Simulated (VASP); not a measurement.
A run of VASP 6.6.1 is set up as follows.

File INCAR:

```
ALGO = Normal
EDIFF = 1E-6
ENCUT = 600
GGA = PE
GGA_COMPAT = F
ISIF = 2
ISMEAR = 0
LASPH = T
LCHARG = F
LREAL = F
LWAVE = F
NBANDS = 14
NELM = 120
PREC = Accurate
SIGMA = 0.1
```

File KPOINTS:

```
k-points
0
Gamma
  6 6 2
```

The input POSCAR:

```
CsBe2
1.0
    3.9861764850     -0.0000000027      0.0000000000
   -1.9930882402      3.4521301013      0.0000000000
    0.0000000000      0.0000000000      5.7812467401
Cs Be
1 2
Direct
    0.0000000000      0.0000000000      0.5000000000
    0.3333333333      0.6666666667      1.0003982573
    0.6666666667      0.3333333333     -0.0003982573
```

Potentials or basis: VASP PAW PBE potentials, release 64 (Cs_sv, Be).

The run is started by

```console
$ cat potpaw_PBE.64/Cs_sv/POTCAR potpaw_PBE.64/Be/POTCAR > POTCAR
$ mpirun -np 1 vasp_std > vasp.out
```

Q: Estimate the largest force.

A: 0.009 eV/Å.

Q: Estimate the pressure.

A: 0.4 GPa.

Q: Predict the band gap on the k mesh.

A: Zero (an odd number of electrons rules out a gap without spin polarisation).

Forces on the atoms (eV/Å):
```
Cs   0.000  0.000  0.000
Be   0.000  0.000 -0.009
Be   0.000  0.000  0.009
```

Caveat: the k points lie up to 0.54 Å⁻¹ apart, too coarse for converged energies and pressures of a metal; spin-orbit coupling is left out, which moves the levels of the heavy elements.

Time and hardware: the PBE single point behind this (3 atoms in its input) took 12 s on one MPI rank of Intel Xeon 8481C. The host was shared with other jobs.
